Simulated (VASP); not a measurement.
**Li: single point with PBEsol**

Li:

```
Li
1.0
     1.55050    0.89518    7.58830
    -1.55050    0.89518    7.58830
     0.00000   -1.79036    7.58830
Li
3
Direct
  0.00000 0.00000 0.00000
  0.22200 0.22200 0.22200
  0.77800 0.77800 0.77800
```

```
Program             : VASP 6.6.1
Task                : single point
Functional          : PBEsol
Potentials or basis : VASP PAW PBE potentials, release 64 (Li_sv)
Cutoff              : 520 eV
k mesh              : 12 × 12 × 12
Occupations         : fermi-dirac, width 0.05 eV
Spin                : no spin polarisation
```

- Largest force: 0.009 eV/Å
- Band gap on the k mesh: zero (an odd number of electrons rules out a gap without spin polarisation)

Forces on the atoms (eV/Å):
```
Li   0.000  0.000  0.000
Li   0.000  0.000  0.009
Li   0.000  0.000 -0.009
```

Levels at points of the mesh, in eV from the Fermi level:
```csv
k point,band 3,band 4,band 5,band 6,band 7,band 8
"(0.00, 0.00, 0.00)",-45.94,-3.49,-1.55,-1.55,5.55,5.58
"(0.50, 0.00, 0.00)",-45.94,-0.03,0.82,1.05,3.64,3.77
"(0.50, 0.50, 0.00)",-45.94,0.25,0.34,1.15,3.14,4.33
"(0.50, 0.50, 0.50)",-45.94,-3.00,-2.99,0.02,2.84,10.27
```

Wall time 19 min on 1 thread of Oxide Virtual Turin-like Processor (shared host), peak memory 0.46 GiB.

Caveat: the PAW data sets were made with another functional, which shifts forces and pressure a little.
